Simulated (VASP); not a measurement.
Wanted: the native input for a VASP 6.6.1 run.

- Task: single point
- Functional: revPBE
- Potentials or basis: VASP PAW PBE potentials, release 64 (Ta_pv, C)
- Cutoff: 600 eV
- k mesh: 10 × 10 × 10
- Occupations: gaussian, width 0.05 eV
- Spin: no spin polarisation
- Dipole correction: no
- Further INCAR settings: ALGO = Normal; EDIFF = 1e-06; NBANDS = 14

The structure of TaC lies in POSCAR:

```
TaC
1.0
    0.0000000000      2.2294859082      2.2294859082
    2.2294859082      0.0000000000      2.2294859082
    2.2294859082      2.2294859082      0.0000000000
Ta C
1 1
Direct
    0.0000000000      0.0000000000      0.0000000000
    0.5000000000      0.5000000000      0.5000000000
```

The input as run:

INCAR

```
SYSTEM = TaC
PREC = Accurate
ENCUT = 600
EDIFF = 1E-6
ISMEAR = 0
SIGMA = 0.05
LREAL = .FALSE.
LASPH = .TRUE.
NELM = 120
ALGO = Normal
ISIF = 2
LWAVE = .FALSE.
LCHARG = .TRUE.
GGA = RE
LELF = .TRUE.
LVHAR = .TRUE.
NBANDS = 14
GGA_COMPAT = .FALSE.
```

KPOINTS

```
regular mesh
0
G
  10 10 10
  0 0 0
```

Potentials or basis: VASP PAW PBE potentials, release 64 (Ta_pv, C).

The run is started by

```console
$ cat potpaw_PBE.64/Ta_pv/POTCAR potpaw_PBE.64/C/POTCAR > POTCAR
$ mpirun -np 1 vasp_std > vasp.out
```

It gave:

* Pressure: 7.2 GPa
* Band gap on the k mesh: zero (an odd number of electrons rules out a gap without spin polarisation)

Caveat: the cell stands under pressure; the PAW data sets were made with another functional, which shifts forces and pressure a little; spin-orbit coupling is left out, which moves the levels of the heavy elements; an odd number of electrons without spin polarisation forces a metal; a magnetic or distorted state may lie lower.

Wall time 23 s on 1 thread of Intel(R) Xeon(R) Platinum 8259CL CPU @ 2.50GHz (Skylake/Cascade Lake), on a shared host, peak memory 0.17 GiB.
